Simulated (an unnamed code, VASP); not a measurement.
One calculation of TlSbO2, two programs

```
CELL_PARAMETERS angstrom
1.72223 0.99433 6.34374
-1.72223 0.99433 6.34374
0.00000 -1.98866 6.34374
ATOMIC_POSITIONS crystal
Tl 0.00000 0.00000 0.00000
Sb 0.50000 0.50000 0.50000
O 0.22712 0.22712 0.22712
O 0.77288 0.77288 0.77288
```

Alike in both runs: task single point; functional r2SCAN; k mesh 8 × 8 × 8; occupations fermi-dirac, width 0.02 eV; no spin polarisation.

|  | VASP | unnamed code |
| --- | --- | --- |
| version | VASP 6.6.1 | unnamed code |
| potentials or method | VASP PAW PBE potentials, release 64 (Tl_d, Sb, O) | plane waves, PAW |
| plane-wave cutoff (eV) | 520 | 500 |
| valence electrons in the cell | 30 | 40 |

```csv
,VASP,unnamed code,unnamed code less VASP
pressure (GPa),6.1,6.7,+0.60
"traceless stress, the component that is largest in VASP (GPa)",-0.09,-0.22,-0.124
rms of the force components (eV/Å),0.062,0.082,+0.0199
```

VASP's potentials were made for PBE, not for r2SCAN. Atom by atom the forces differ by 0.020 eV/Å (rms over components). With one functional, cell and mesh, what is left measures potentials, basis and numerics. VASP's potentials hold 30 valence electrons a cell and the unnamed code's 40, so a difference there can come from the potentials and not from the codes.

Neither program's run includes spin-orbit coupling.

Time and hardware:

- unnamed code: 7.3 s of wall time on 2 threads of an Arm Neoverse V2, started by `dft run input.yaml --threads 2 --pin off --max-ram 2764MiB --backend cpu --events-out ev --progress --plain --runs-dir out`.

Each run was timed once on a shared host, so it is rough. A run may also have computed things that aren't shown. The unnamed code was a development build.
